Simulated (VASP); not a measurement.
# Rh (Fm-3m) in VASP: a series of runs

The runs below take Rh through single point, relaxation of cell and atoms, with LDA.

Program: VASP 6.6.1. These are calculated values, not measurements. Logs are shortened: lines on timing, memory, paths and dates and some standing lists are left out, and cuts for length are marked.

### Step 1. The cell of the first run

The structure is cubic, space group Fm-3m (No. 225). The conventional cell has a = 3.828 Å, b = 3.828 Å, c = 3.828 Å, α = 90.00°, β = 90.00°, γ = 90.00°. Rh (site symmetry m-3m) has 12 Rh at 2.71 Å within 3.6 Å.

### Step 2. Single point, LDA (14.02 Å³/atom)

Contents of INCAR:

```
ALGO = Normal
EDIFF = 1E-6
ENCUT = 500
GGA_COMPAT = False
ISIF = 2
ISMEAR = 0
LASPH = True
LCHARG = False
LREAL = False
LWAVE = False
NBANDS = 14
NELM = 120
PREC = Accurate
SIGMA = 0.1
```

Contents of KPOINTS:

```
k-points
0
Gamma
  20 20 20
```

Contents of POSCAR:

```
Rh
1.0
    0.0000000000      1.9138495289      1.9138495289
    1.9138495289      0.0000000000      1.9138495289
    1.9138495289      1.9138495289      0.0000000000
Rh
1
Direct
    0.0000000000      0.0000000000      0.0000000000
```

Potentials or basis: VASP PAW LDA potentials, release 64 (Rh_pv).

On the command line:

```sh
$ cat potpaw_LDA.64/Rh_pv/POTCAR > POTCAR
$ mpirun -np 1 vasp_std > vasp.out
```

OUTCAR:

```text
EDIFF = 1E-6
   ENCUT = 500
   ISIF = 2
   ISMEAR = 0
   LASPH = True
   LREAL = False
   NELM = 120
   PREC = Accurate

 ion  position               nearest neighbor table
   1  0.000  0.000  0.000-

  LATTYP: Found a face centered cubic cell.
 ALAT       =     3.8276990578

  Lattice vectors:

 A1 = (   0.0000000000,   1.9138495289,   1.9138495289)
 A2 = (   1.9138495289,   0.0000000000,   1.9138495289)
 A3 = (   1.9138495289,   1.9138495289,   0.0000000000)

Analysis of symmetry for initial positions (statically):
=====================================================================
 Subroutine PRICEL returns:
 Original cell was already a primitive cell.

 Routine SETGRP: Setting up the symmetry group for a
 face centered cubic supercell.

 Subroutine GETGRP returns: Found 48 space group operations
 (whereof 48 operations were pure point group operations)
 out of a pool of 48 trial point group operations.

The static configuration has the point symmetry O_h .

Analysis of symmetry for dynamics (positions and initial velocities):
=====================================================================
 Subroutine PRICEL returns:
 Original cell was already a primitive cell.

 Routine SETGRP: Setting up the symmetry group for a
 face centered cubic supercell.

 Subroutine GETGRP returns: Found 48 space group operations
 (whereof 48 operations were pure point group operations)
 out of a pool of 48 trial point group operations.

The dynamic configuration has the point symmetry O_h .

 Subroutine INISYM returns: Found 48 space group operations
 (whereof 48 operations are pure point group operations),
 and found     1 'primitive' translations

----------------------------------------------------------------------------------------

                                     Primitive cell

  volume of cell :      14.0202

  direct lattice vectors                    reciprocal lattice vectors
     0.000000000  1.913849529  1.913849529    -0.261253559  0.261253559  0.261253559
     1.913849529  0.000000000  1.913849529     0.261253559 -0.261253559  0.261253559
     1.913849529  1.913849529  0.000000000     0.261253559  0.261253559 -0.261253559

  length of vectors
     2.706591960  2.706591960  2.706591960     0.452504437  0.452504437  0.452504437

  position of ions in fractional coordinates (direct lattice)
     0.000000000  0.000000000  0.000000000

  ion indices of the primitive-cell ions
   primitive index   ion index
                 1           1

----------------------------------------------------------------------------------------

 KPOINTS: k-points

Automatic generation of k-mesh.
 Grid dimensions read from file:
 generate k-points for:   20   20   20

 Generating k-lattice:

  Cartesian coordinates                     Fractional coordinates (reciprocal lattice)
    -0.013062678  0.013062678  0.013062678     0.050000000  0.000000000  0.000000000
     0.013062678 -0.013062678  0.013062678     0.000000000  0.050000000  0.000000000
     0.013062678  0.013062678 -0.013062678     0.000000000  0.000000000  0.050000000

  Length of vectors
     0.022625222  0.022625222  0.022625222

  Shift w.r.t. Gamma in fractional coordinates (k-lattice)
     0.000000000  0.000000000  0.000000000

 Subroutine IBZKPT returns following result:
 ===========================================

 Found    256 irreducible k-points:

 Following reciprocal coordinates:
            Coordinates               Weight
  0.000000  0.000000  0.000000      1.000000
  0.050000  0.000000  0.000000      8.000000
  0.100000  0.000000  0.000000      8.000000
  0.150000  0.000000  0.000000      8.000000
  0.200000  0.000000  0.000000      8.000000
  0.250000  0.000000  0.000000      8.000000
[... 16 lines left out ...]
 -0.400000  0.050000  0.000000     24.000000
 -0.350000  0.050000  0.000000     24.000000
 [... further k-points ...]
   k-points           NKPTS =    256   k-points in BZ     NKDIM =    256   number of bands    NBANDS=     14
   number of dos      NEDOS =    301   number of ions     NIONS =      1
   total plane-waves  NPLWV =   8000
   dimension x,y,z NGX =    20 NGY =   20 NGZ =   20
   dimension x,y,z NGXF=    40 NGYF=   40 NGZF=   40
   ions per type =               1
   NGX,Y,Z   is equivalent  to a cutoff of  12.28, 12.28, 12.28 a.u.
   NGXF,Y,Z  is equivalent  to a cutoff of  24.57, 24.57, 24.57 a.u.
 SYSTEM =  unknown system
   PREC   = accura    normal or accurate (medium, high low for compatibility)
   ISTART =      0    job   : 0-new  1-cont  2-samecut
   ICHARG =      2    charge: 1-file 2-atom 10-const
   ISPIN  =      1    spin polarized calculation?
   LNONCOLLINEAR =      F non collinear calculations
   LSORBIT =      F    spin-orbit coupling
   LASPH  =      T    aspherical Exc in radial PAW
   ENCUT  =  500.0 eV  36.75 Ry    6.06 a.u.   4.93  4.93  4.93*2*pi/ulx,y,z
   NELM   =    120;   NELMIN=  2; NELMDL= -5     # of ELM steps
   EDIFF  = 0.1E-05   stopping-criterion for ELM
   LREAL  =      F    real-space projection
[... 7 lines left out ...]
   TEBEG  =    0.0;   TEEND  =   0.0 temperature during run
   PSTRESS=    0.0 pullay stress
   NELECT =      15.0000    total number of electrons
   NUPDOWN=      -1.0000    fix difference up-down
   EMIN   =  10.00;   EMAX   =-10.00  energy-range for DOS
   EFERMI =   0.00;   METHOD = LEGACY
   ISMEAR =     0;   SIGMA  =   0.10  broadening in eV -4-tet -1-fermi 0-gaus
   EFERMI_NEDOS =   21; number of points for ismear=-14 and -15
   IALGO  =     38    algorithm
   IMIX   =      4    mixing-type and parameters
     AMIX     =   0.40;   BMIX     =  1.00
     AMIX_MAG =   1.60;   BMIX_MAG =  1.00
  volume/ion in A,a.u.               =      14.02        94.61
  Fermi-wavevector in a.u.,A,eV,Ry     =   1.674380  3.164120 38.144609  2.803550
  Thomas-Fermi vector in A             =   2.759186
   LORBIT       =      0    0 simple, 1 ext, 2 COOP (PROOUT), +10 PAW based schemes
   GGA     = CA    functional components
   LHFCALC =     F    Hartree Fock is set to
   AEXX    =    0.0000 exact exchange contribution
   IVDW    =     0    specifies the selected vdW correction
   LEPSILON=     F    determine dielectric tensor
   LRPA    =     F    only Hartree local field effects (RPA)
 non-spin polarized calculation
 Gauss-broadening in eV      SIGMA  =   0.10
  energy-cutoff  :      500.00
  volume of cell :       14.02
 maximum number of plane-waves:       368
   NGX =  9   NGY =  9   NGZ =  9

 number of electron      15.0000004 magnetization

 Free energy of the ion-electron system (eV)
  ---------------------------------------------------
  ext. energy  EPLUGINS =         0.00000000
  ---------------------------------------------------
  free energy    TOTEN  =        -8.64971812 eV

  energy without entropy =       -8.64372995  energy(sigma->0) =       -8.64672404

 E-fermi :  11.3521     XC(G=0): -14.2276

 val. band max:       11.3465711898   @ k =   0.3500   0.3500   0.0000
 cond. band min:      11.3545803724   @ k =  -0.3500   0.2500   0.0500
 fundamental gap:      0.0080091825
 Fermi energy:        11.3520530994

 k-point     1 :       0.0000    0.0000    0.0000
  band No.  band energies     occupation
      1     -34.7820      2.00000
      2     -34.7820      2.00000
      3     -34.7820      2.00000
      4       3.4638      2.00000
      5       8.3317      2.00000
      6       8.3317      2.00000
      7       8.3317      2.00000
      8      10.3949      2.00000
      9      10.3949      2.00000
     10      27.3139      0.00000
     11      31.7515      0.00000
     12      32.6077      0.00000
     13      32.6077      0.00000
     14      32.6077      0.00000

 k-point     2 :       0.0500    0.0000    0.0000
  band No.  band energies     occupation
      1     -34.7996      2.00000
      2     -34.7843      2.00000
      3     -34.7843      2.00000
      4       3.5633      2.00000
      5       8.2878      2.00000
      6       8.3707      2.00000
      7       8.3707      2.00000
      8      10.3729      2.00000
      9      10.3729      2.00000
     10      27.4571      0.00000
     11      31.7496      0.00000
     12      32.0434      0.00000
     13      32.7515      0.00000
     14      32.7515      0.00000

 k-point     3 :       0.1000    0.0000    0.0000
  band No.  band energies     occupation
      1     -34.8506      2.00000
      2     -34.7913      2.00000
      3     -34.7913      2.00000
      4       3.8518      2.00000
      5       8.1733      2.00000
      6       8.4759      2.00000
      7       8.4759      2.00000
      8      10.3216      2.00000
      9      10.3216      2.00000
     10      27.8481      0.00000
     11      30.7992      0.00000
     12      31.7536      0.00000
     13      33.1710      0.00000
     14      33.1710      0.00000
[... 324 lines left out ...]
 k-point    23 :      -0.4000    0.0500    0.0000
  band No.  band energies     occupation
      1     -35.4289      2.00000
      2     -34.8892      2.00000
      3     -34.8705      2.00000
      4       5.4742      2.00000
      5       8.2948      2.00000
      6       8.3917      2.00000
      7      10.5603      2.00000
      8      11.5348      0.00974
      9      12.4105      0.00000
     10      20.9901      0.00000
     11      27.2408      0.00000
     12      31.7511      0.00000
     13      32.1541      0.00000
     14      33.2033      0.00000

 k-point    24 :      -0.3500    0.0500    0.0000
  band No.  band energies     occupation
      1     -35.3634      2.00000
      2     -34.8817      2.00000
      3     -34.8586      2.00000
      4       5.5408      2.00000
      5       8.4049      2.00000
      6       8.4882      2.00000
      7       9.7646      2.00000
      8      11.1639      1.99221
      9      11.8957      0.00000
     10      22.4926      0.00000
     11      27.6859      0.00000
     12      31.7516      0.00000
     13      32.7258      0.00000
     14      34.3226      0.00000

 [... further k-points ...]

------------------------ aborting loop because EDIFF is reached ----------------------------------------

  FORCE on cell =-STRESS in cart. coord.  units (eV):
  Direction    XX          YY          ZZ          XY          YZ          ZX
  --------------------------------------------------------------------------------------
  -------------------------------------------------------------------------------------
  Total       -1.3329732     -1.3329732     -1.3329732      0.0000000     -0.0000000      0.0000000
  in kB     -152.3276122   -152.3276122   -152.3276122      0.0000000     -0.0000000      0.0000000
  external PRESSURE =    -152.3276122 kB  Pullay stress =       0.0000000 kB

 VOLUME and BASIS-vectors are now :
 -----------------------------------------------------------------------------
  energy-cutoff  :      500.00
  volume of cell :       14.02
      direct lattice vectors                 reciprocal lattice vectors
     0.000000000  1.913849529  1.913849529    -0.261253559  0.261253559  0.261253559
     1.913849529  0.000000000  1.913849529     0.261253559 -0.261253559  0.261253559
     1.913849529  1.913849529  0.000000000     0.261253559  0.261253559 -0.261253559

 POSITION                                       TOTAL-FORCE (eV/Angst)
 -----------------------------------------------------------------------------------
      0.00000      0.00000      0.00000         0.000000      0.000000      0.000000
 -----------------------------------------------------------------------------------
    total drift:                                0.000000     -0.000000      0.000000

  FREE ENERGIE OF THE ION-ELECTRON SYSTEM (eV)
  ---------------------------------------------------
  free  energy   TOTEN  =        -8.6497181166 eV

  energy  without entropy=       -8.6437299549  energy(sigma->0) =       -8.64672404
```

Wall time 32 s (1 thread of Intel Xeon (Emerald Rapids), shared host); peak memory 0.15 GiB.

What came out:

| Property | Result |
| --- | --- |
| Free energy | -8.6497 eV |
| Pressure | -15.2 GPa |
| Band gap on the k mesh | zero (an odd number of electrons rules out a gap without spin polarisation) |

Levels at points of the mesh, in eV from the Fermi level:
| k point | band 5 | band 6 | band 7 | band 8 | band 9 | band 10 |
| --- | --- | --- | --- | --- | --- | --- |
| (0.00, 0.00, 0.00) | -3.02 | -3.02 | -3.02 | -0.96 | -0.96 | 15.96 |
| (0.50, 0.00, 0.00) | -3.08 | -3.08 | 0.56 | 0.56 | 0.71 | 8.38 |
| (0.50, 0.50, 0.00) | -5.82 | 0.54 | 0.95 | 0.95 | 3.17 | 11.99 |

Caveat: the cell stands under tension.

### Step 3. Relaxation of cell and atoms, LDA

This run uses another cell than the first one, of 13.27 Å³/atom.

Contents of INCAR:

```
PREC = Accurate
ENCUT = 500
EDIFF = 1E-7
ISMEAR = 0
SIGMA = 0.1
LREAL = F
LASPH = T
NELM = 120
ALGO = Normal
ISIF = 3
LWAVE = F
LCHARG = F
GGA = CA
IBRION = 2
NSW = 100
EDIFFG = -0.002
GGA_COMPAT = F
NELMIN = 4
```

Contents of KPOINTS:

```
regular mesh
0
Gamma
  20 20 20
```

Contents of POSCAR:

```
Rh
1.0
    0.0000000000      1.8789959223      1.8789959223
    1.8789959223      0.0000000000      1.8789959223
    1.8789959223      1.8789959223      0.0000000000
Rh
1
Direct
    0.0000000000      0.0000000000      0.0000000000
```

Potentials or basis: VASP PAW LDA potentials, release 64 (Rh_pv).

On the command line:

```sh
$ cat potpaw_LDA.64/Rh_pv/POTCAR > POTCAR
$ mpirun -np 1 vasp_std > vasp.out
```

OUTCAR:

```text
PREC = Accurate
   ENCUT = 500
   EDIFF = 1E-7
   ISMEAR = 0
   LREAL = F
   LASPH = T
   NELM = 120
   ISIF = 3
   GGA = CA
   IBRION = 2
   NSW = 100
   EDIFFG = -0.002
   NELMIN = 4

 ion  position               nearest neighbor table
   1  0.000  0.000  0.000-

  LATTYP: Found a face centered cubic cell.
 ALAT       =     3.7579918446

  Lattice vectors:

 A1 = (   0.0000000000,   1.8789959223,   1.8789959223)
 A2 = (   1.8789959223,   0.0000000000,   1.8789959223)
 A3 = (   1.8789959223,   1.8789959223,   0.0000000000)

Analysis of symmetry for initial positions (statically):
=====================================================================
 Subroutine PRICEL returns:
 Original cell was already a primitive cell.

 Routine SETGRP: Setting up the symmetry group for a
 face centered cubic supercell.

 Subroutine GETGRP returns: Found 48 space group operations
 (whereof 48 operations were pure point group operations)
 out of a pool of 48 trial point group operations.

The static configuration has the point symmetry O_h .

Analysis of symmetry for dynamics (positions and initial velocities):
=====================================================================
 Subroutine PRICEL returns:
[... 225 lines left out ...]

 number of electron      15.0000003 magnetization

 Free energy of the ion-electron system (eV)
  ---------------------------------------------------
  ext. energy  EPLUGINS =         0.00000000
  ---------------------------------------------------
  free energy    TOTEN  =        -8.68748113 eV

  energy without entropy =       -8.68200648  energy(sigma->0) =       -8.68474381

 E-fermi :  12.3922     XC(G=0): -14.5817

 val. band max:       12.3813998062   @ k =  -0.3000   0.3000   0.1000
 cond. band min:      12.3950546194   @ k =  -0.3500   0.2500   0.0500
 fundamental gap:      0.0136548131
 Fermi energy:        12.3922199926

 k-point     1 :       0.0000    0.0000    0.0000
  band No.  band energies     occupation
      1     -33.8379      2.00000
      2     -33.8379      2.00000
      3     -33.8379      2.00000
      4       4.0913      2.00000
      5       9.1009      2.00000
      6       9.1009      2.00000
      7       9.1009      2.00000
      8      11.3513      2.00000
      9      11.3513      2.00000
     10      28.3003      0.00000
     11      32.6385      0.00000
[... 309 lines left out ...]
 k-point    24 :      -0.3500    0.0500    0.0000
  band No.  band energies     occupation
      1     -34.5427      2.00000
      2     -33.9577      2.00000
      3     -33.9296      2.00000
      4       6.1431      2.00000
      5       9.1730      2.00000
      6       9.2632      2.00000
      7      10.6670      2.00000
      8      12.1856      1.99653
      9      12.9800      0.00000
     10      24.0755      0.00000
     11      28.8084      0.00000

 [... further k-points ...]

------------------------ aborting loop because EDIFF is reached ----------------------------------------

  FORCE on cell =-STRESS in cart. coord.  units (eV):
  Direction    XX          YY          ZZ          XY          YZ          ZX
  --------------------------------------------------------------------------------------
  -------------------------------------------------------------------------------------
  Total        0.0003327      0.0003327      0.0003327      0.0000000      0.0000000      0.0000000
  in kB        0.0401883      0.0401883      0.0401883      0.0000000      0.0000000      0.0000000
  external PRESSURE =       0.0401883 kB  Pullay stress =       0.0000000 kB
[... 16 lines left out ...]
  FREE ENERGIE OF THE ION-ELECTRON SYSTEM (eV)
  ---------------------------------------------------
  free  energy   TOTEN  =        -8.6874811335 eV

  energy  without entropy=       -8.6820064780  energy(sigma->0) =       -8.68474381

 reached required accuracy - stopping structural energy minimisation
```

OSZICAR:

```text
N       E                     dE             d eps       ncg     rms          rms(c)
DAV:   1     0.110316453632E+03    0.11032E+03   -0.91331E+03  5663   0.142E+03
DAV:   2    -0.779915481718E+01   -0.11812E+03   -0.11314E+03  5769   0.384E+02
[... 16 lines left out ...]
   2 F= -.86874635E+01 E0= -.86847312E+01  d E =0.159291E-04
       N       E                     dE             d eps       ncg     rms          rms(c)
DAV:   1    -0.868788863383E+01   -0.42512E-03   -0.61281E-03  5923   0.132E+00    0.148E-01
DAV:   2    -0.868748421835E+01    0.40442E-03   -0.10015E-03  5845   0.484E-01    0.248E-02
DAV:   3    -0.868748067753E+01    0.35408E-05   -0.11719E-05  6229   0.470E-02    0.140E-02
DAV:   4    -0.868748114740E+01   -0.46987E-06   -0.30019E-06  5986   0.225E-02    0.950E-04
DAV:   5    -0.868748113354E+01    0.13854E-07   -0.64117E-08  4016   0.411E-03
   3 F= -.86874811E+01 E0= -.86847438E+01  d E =-.172361E-05
```

CONTCAR:

```text
Rh
   1.00000000000000
    -0.0000000000000000    1.8787691492579874    1.8787691492579874
     1.8787691492579874   -0.0000000000000000    1.8787691492579874
     1.8787691492579874    1.8787691492579874    0.0000000000000000
  Rh
     1
Direct
     0.0000000000000000    0.0000000000000000    0.0000000000000000

  0.00000000E+00  0.00000000E+00  0.00000000E+00
```

Wall time 72 s (1 thread of Intel Xeon (Emerald Rapids), shared host); peak memory 0.15 GiB.

Results:

```yaml
Free_energy: -8.6875 eV
Relaxed_volume: 13.26 Å³/atom
Relaxed_cell: a = 2.657 Å, b = 2.657 Å, c = 2.657 Å, α = 60.00°, β = 60.00°, γ = 60.00°
Space_group_after_relaxing_to_0.1_Å: Fm-3m (No. 225)
Energy_gained_by_relaxing: 0.0 meV/atom
Ionic_steps: 3
Pressure_after_relaxing: 0.0 GPa
Band_gap_on_the_k_mesh: zero (an odd number of electrons rules out a gap without spin polarisation)
```

Final structure:
```xyz
1
Lattice="0.0000 1.8788 1.8788 1.8788 0.0000 1.8788 1.8788 1.8788 0.0000" Properties=species:S:1:pos:R:3 pbc="T T T"
Rh    0.0000    0.0000    0.0000
```

Levels at points of the mesh, in eV from the Fermi level:
| k point | band 4 | band 5 | band 6 | band 7 | band 8 | band 9 | band 10 | band 11 |
| --- | --- | --- | --- | --- | --- | --- | --- | --- |
| (0.00, 0.00, 0.00) | -8.30 | -3.29 | -3.29 | -3.29 | -1.04 | -1.04 | 15.91 | 20.25 |
| (0.50, 0.00, 0.00) | -6.48 | -3.36 | -3.36 | 0.62 | 0.62 | 0.65 | 8.96 | 15.44 |
| (0.50, 0.50, 0.00) | -6.70 | -6.33 | 0.60 | 1.05 | 1.05 | 3.25 | 12.71 | 13.41 |
